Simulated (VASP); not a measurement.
Input of a VASP 6.6.1 run:

File INCAR:

```
SYSTEM = AlSi10O24
PREC = Accurate
ENCUT = 520
EDIFF = 1E-6
ISMEAR = -1
SIGMA = 0.01
LREAL = Auto
LASPH = .TRUE.
NELM = 200
ALGO = Normal
ISIF = 2
LWAVE = .FALSE.
LCHARG = .FALSE.
ISPIN = 2
MAGMOM = 0 0 0 0 0 0 0 0 0 0 0 0.06 0 0 0 0 0.66 0.08 0 0 0 0 0.03 0 0 0 0 0 0 0 0 0 0 0 0.01
LORBIT = 11
NUPDOWN = 1.0
GGA = PE
NELECT = 191.0
NBANDS = 120
GGA_COMPAT = .FALSE.
```

Contents of KPOINTS:

```
Automatic mesh
0
Gamma
  1 1 1
  0.25 0.25 0.25
```

File POSCAR:

```
AlSi10O24
1.0
   -2.5104095100      4.3481568300      5.5092742100
    5.0208190300      0.0000000000      5.5092742100
    5.0208190300      8.6963136500      0.0000000000
Si Al O
10 1 24
Direct
    0.3955422903      0.9305688672      0.0371794420
   -0.0154558755     -0.0179392675      0.2722086238
    0.5196005952      0.5024677909     -0.0002038653
    0.0724594387      0.5372539050      0.4687452823
    0.6035342679      0.0700985662      0.1950247449
    0.4171229375      0.9031965316      0.5313663049
    0.9507571352      0.4195117446      0.8016174611
    0.0107487709     -0.0076127861      0.7522444477
    0.1318570293      0.5639282690      0.9726975472
    0.5931724248      0.0624248213      0.7004040465
    0.5733858033      0.4793044021      0.4670794737
   -0.1142608078      0.4645359850      0.4777665663
    0.5554159073      0.9841033972      0.0847930007
    0.0641945023      0.7627147831      0.3645908328
    0.5534377963      0.3069025715      0.1299216785
    0.1801262182      0.0180753885      0.1263165059
    0.6419482416      0.5620395700      0.2780568257
    0.3054279013      0.4316644715      0.4436381598
    0.8321521274      0.9771353795      0.1828728939
    0.4425131708      0.6959090171      0.0608854919
    0.8872898492      0.1358650683      0.3631959137
    0.4631767137      0.0241361152      0.3590229303
    1.0677617695      0.5403368043      0.1393437976
    0.0720927007      0.4195600828      0.9079128179
    0.5581420723      0.9316654209      0.6140999452
    0.0734773916      0.7966648117      0.8743885149
    0.5589391859      0.2872602993      0.6254125576
    0.1886019289      0.0029481664      0.6044411973
    0.7239661801      0.5142134312      0.8752086017
    0.3758673878      0.5011521280      0.9105002383
    0.8112663461      0.9736854688      0.7309580763
    0.4481663031      0.6781223446      0.5490565106
    0.9686560558      0.1901733574      0.8068337732
    0.4305046228      0.0277366815      0.8610961708
    1.0179064925      0.5603807135      0.6444631781
```

Potentials or basis: VASP PAW PBE potentials, release 64 (Si, Al, O).

Launch:

```console
$ cat potpaw_PBE.64/Si/POTCAR potpaw_PBE.64/Al/POTCAR potpaw_PBE.64/O/POTCAR > POTCAR
$ mpirun -np 1 vasp_std > vasp.out
```

(1) Predict the largest force.

Results:

(1) 0.164 eV/Å.

Caveat: the k points lie up to 0.92 Å⁻¹ apart, too coarse for converged energies, forces and pressures; the cell carries a net charge on a neutralising background, which shifts energy and pressure; the total moment is fixed, so each spin has its own Fermi level and the state may be an excited one.

Timing: the PBE single point behind this (35 atoms in its input) needed 7.6 min on one MPI rank of virtual AMD Turin. The host was shared, so the time is rough.
